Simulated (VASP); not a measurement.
# CdO (Fm-3m) in VASP: a series of runs, part 2 of 2

VASP 6.6.1. Earlier steps stand in the parts before.

**3. Single point, r2SCAN (13.42 Å³/atom)**

This run uses another cell than the first one, of 13.42 Å³/atom.

POSCAR

```
CdO
1.0
    0.0000000000      2.3763026256      2.3763026256
    2.3763026256      0.0000000000      2.3763026256
    2.3763026256      2.3763026256      0.0000000000
Cd O
1 1
Direct
    0.0000000000      0.0000000000      0.0000000000
    0.5000000000      0.5000000000      0.5000000000
```

INCAR.step1

```
SYSTEM = CdO
PREC     = Accurate       ! precision mode
ENCUT    = 770            ! plane-wave cutoff, eV
ISMEAR   = -1             ! smearing method
SIGMA    = 0.02           ! smearing width, eV
LREAL    = .False.        ! projectors in reciprocal space
LASPH    = .True.         ! aspherical terms in the spheres
NELM     = 120            ! most SCF steps
NBANDS   = 20             ! bands
GGA      = PE             ! functional
ALGO     = Normal         ! electronic algorithm
EDIFF    = 1E-5           ! SCF threshold, eV
LWAVE    = .True.         ! write WAVECAR
LCHARG   = .False.        ! write CHGCAR
GGA_COMPAT= .False.
```

INCAR.step2

```
SYSTEM = CdO
PREC     = Accurate       ! precision mode
ENCUT    = 770            ! plane-wave cutoff, eV
EDIFF    = 1E-6           ! SCF threshold, eV
ISMEAR   = -1             ! smearing method
SIGMA    = 0.02           ! smearing width, eV
LREAL    = .False.        ! projectors in reciprocal space
LASPH    = .True.         ! aspherical terms in the spheres
NELM     = 120            ! most SCF steps
ALGO     = Normal         ! electronic algorithm
ISIF     = 2              ! what is computed and relaxed
LWAVE    = .False.        ! write WAVECAR
LCHARG   = .True.         ! write CHGCAR
METAGGA  = R2SCAN         ! meta-GGA
LMIXTAU  = .True.       
LELF     = .True.         ! ELF
LVHAR    = .True.       
NBANDS   = 20             ! bands
ISTART   = 1            
GGA_COMPAT= .False.
```

KPOINTS

```
regular mesh
0
Gamma
  8 8 8
  0 0 0
```

Potentials or basis: VASP PAW PBE potentials, release 64 (Cd_sv_GW, O).

Command:

```bash
$ cat potpaw_PBE.64/Cd_sv_GW/POTCAR potpaw_PBE.64/O/POTCAR > POTCAR
$ cp INCAR.step1 INCAR
$ mpirun -np 1 vasp_std > vasp.out
$ cp INCAR.step2 INCAR
$ mpirun -np 1 vasp_std > vasp.out
```

Run time: 2.2 min. Hardware: 1 thread of AMD EPYC 7R43 (Zen 3), shared host; peak memory 0.17 GiB.

It converged, with:

| Item | Value |
| --- | --- |
| Free energy | -28.6630 eV |
| Pressure | -4.4 GPa |
| Band gap on the k mesh | 0.04 eV (least direct gap 1.28 eV) |

Levels at points of the mesh, in eV from the valence-band top:
```
           k point  band 10  band 11  band 12  band 13  band 14  band 15  band 16  band 17
(0.00, 0.00, 0.00)    -6.56    -1.24    -1.24    -1.24     0.04    15.17    17.56    17.56
(0.50, 0.00, 0.00)    -6.36    -3.74     0.00     0.00     5.04     7.80    12.57    12.57
(0.50, 0.50, 0.00)    -5.95    -4.06    -2.17    -2.17     4.45     9.14    11.68    14.01
```

Caveat: the cell stands under tension; the smearing spreads over this small gap; semilocal functionals underestimate gaps, and a narrow one can read as zero; the PAW data sets were made with another functional, which shifts forces and pressure a little.

**4. Single point, PBE (12.73 Å³/atom)**

This run uses another cell than the first one, of 12.73 Å³/atom.

INCAR

```
ALGO = Normal
EDIFF = 1E-6
ENCUT = 700
GGA = PE
GGA_COMPAT = F
ISIF = 2
ISMEAR = -1
LASPH = T
LCHARG = F
LREAL = F
LWAVE = F
NBANDS = 20
NELM = 120
PREC = Accurate
SIGMA = 0.02
```

KPOINTS

```
k-points
0
Gamma
  8 8 8
```

POSCAR

```
CdO
1.0
    0.0000000000      2.3351749583      2.3351749583
    2.3351749583      0.0000000000      2.3351749583
    2.3351749583      2.3351749583      0.0000000000
Cd O
1 1
Direct
    0.0000000000      0.0000000000      0.0000000000
    0.5000000000      0.5000000000      0.5000000000
```

Potentials or basis: VASP PAW PBE potentials, release 64 (Cd_sv_GW, O).

Command:

```bash
$ cat potpaw_PBE.64/Cd_sv_GW/POTCAR potpaw_PBE.64/O/POTCAR > POTCAR
$ mpirun -np 1 vasp_std > vasp.out
```

OUTCAR:

```text
EDIFF = 1E-6
   ENCUT = 700
   GGA = PE
   ISIF = 2
   ISMEAR = -1
   LASPH = T
   LREAL = F
   NELM = 120
   PREC = Accurate

 ion  position               nearest neighbor table
   1  0.000  0.000  0.000-
   2  0.500  0.500  0.500-

  LATTYP: Found a face centered cubic cell.
 ALAT       =     4.6703499166

  Lattice vectors:

[... 733 lines left out ...]
     19      24.7820      0.00000
     20      27.9009      0.00000

 [... further k-points ...]

------------------------ aborting loop because EDIFF is reached ----------------------------------------

  FORCE on cell =-STRESS in cart. coord.  units (eV):
  Direction    XX          YY          ZZ          XY          YZ          ZX
  --------------------------------------------------------------------------------------
  -------------------------------------------------------------------------------------
  Total        1.4082100      1.4082100      1.4082100      0.0000000     -0.0000000      0.0000000
  in kB       88.5910255     88.5910255     88.5910255      0.0000000     -0.0000000      0.0000000
  external PRESSURE =      88.5910255 kB  Pullay stress =       0.0000000 kB

 VOLUME and BASIS-vectors are now :
 -----------------------------------------------------------------------------
  energy-cutoff  :      700.00
  volume of cell :       25.47
      direct lattice vectors                 reciprocal lattice vectors
     0.000000000  2.335174958  2.335174958    -0.214116719  0.214116719  0.214116719
     2.335174958  0.000000000  2.335174958     0.214116719 -0.214116719  0.214116719
     2.335174958  2.335174958  0.000000000     0.214116719  0.214116719 -0.214116719

 POSITION                                       TOTAL-FORCE (eV/Angst)
 -----------------------------------------------------------------------------------
      0.00000      0.00000      0.00000        -0.000000      0.000000     -0.000000
      2.33517      2.33517      2.33517         0.000000     -0.000000      0.000000
 -----------------------------------------------------------------------------------
    total drift:                                0.000000      0.000000      0.000000

  FREE ENERGIE OF THE ION-ELECTRON SYSTEM (eV)
  ---------------------------------------------------
  free  energy   TOTEN  =        -7.7904150880 eV

  energy  without entropy=       -7.7901290840  energy(sigma->0) =       -7.79027209
```

OSZICAR:

```text
N       E                     dE             d eps       ncg     rms          rms(c)
DAV:   1     0.528955399854E+03    0.52896E+03   -0.18404E+04  1172   0.235E+03
DAV:   2     0.355486777853E+02   -0.49341E+03   -0.46415E+03  1164   0.695E+02
DAV:   3    -0.818309340808E+01   -0.43732E+02   -0.43011E+02  1728   0.249E+02
DAV:   4    -0.951562925934E+01   -0.13325E+01   -0.13312E+01  1556   0.418E+01
DAV:   5    -0.958274495037E+01   -0.67116E-01   -0.67108E-01  1640   0.910E+00    0.154E+01
DAV:   6    -0.782758062789E+01    0.17552E+01   -0.85770E+00  1752   0.494E+01    0.163E+01
DAV:   7    -0.781075375300E+01    0.16827E-01   -0.85594E-01  1800   0.110E+01    0.101E+01
DAV:   8    -0.779980284264E+01    0.10951E-01   -0.18050E-01  1580   0.560E+00    0.853E-01
DAV:   9    -0.779027994781E+01    0.95229E-02   -0.48610E-02  1672   0.266E+00    0.135E-01
DAV:  10    -0.779040979376E+01   -0.12985E-03   -0.21505E-03  1416   0.466E-01    0.629E-02
DAV:  11    -0.779041388372E+01   -0.40900E-05   -0.11459E-04  1656   0.103E-01    0.132E-02
DAV:  12    -0.779041520835E+01   -0.13246E-05   -0.72321E-06  1544   0.286E-02    0.705E-03
DAV:  13    -0.779041508804E+01    0.12031E-06   -0.19403E-06  1248   0.158E-02
   1 F= -.77904151E+01 E0= -.77902721E+01  d E =-.286004E-03
```

It took 29 s on 1 thread of Intel Xeon Platinum 8259CL at 2.50GHz (Skylake/Cascade Lake), shared host; peak memory 0.18 GiB.

Results:

- Free energy: -7.7904 eV
- Pressure: 8.9 GPa
- Band gap on the k mesh: zero (bands 13 and 14 overlap by 0.37 eV)

Levels at points of the mesh, in eV from the Fermi level:
```csv
k point,band 9,band 10,band 11,band 12,band 13,band 14,band 15,band 16,band 17,band 18
"(0.00, 0.00, 0.00)",-6.47,-6.47,-1.48,-1.48,-1.48,-0.42,14.49,17.12,17.12,17.12
"(0.50, 0.00, 0.00)",-6.21,-6.21,-3.89,-0.04,-0.04,4.40,7.41,11.94,11.94,17.92
"(0.50, 0.50, 0.00)",-6.06,-5.73,-4.49,-2.45,-2.45,3.95,8.56,11.26,13.43,13.43
```

Caveat: the cell stands under pressure; semilocal functionals underestimate gaps, and a narrow one can read as zero.

**5. Overview**

```tsv
level	cell	cutoff (eV)	gap on the mesh (eV)	pressure (GPa)
r2SCAN	a = 3.260 Å, angles 60.0°, 2 atoms	770	0.24	10.2
r2SCAN	a = 3.361 Å, angles 60.0°, 2 atoms	770	0.04	-4.4
PBE	a = 3.302 Å, angles 60.0°, 2 atoms	700	none	8.9
```

Alike in all rows: task single point; potentials or basis VASP PAW PBE potentials, release 64 (Cd_sv_GW, O); no spin polarisation; k mesh 8 × 8 × 8; smearing fermi-dirac 0.02 eV.

Caveats: semilocal functionals underestimate gaps, and a narrow one can read as zero; the cell stands under pressure (at least some runs); the PAW data sets were made with another functional, which shifts forces and pressure a little (at least some runs); the cell stands under tension (at least some runs); the smearing spreads over this small gap (at least some runs).

Total energies depend on the potentials used, so only differences within one code and one set of settings carry meaning.
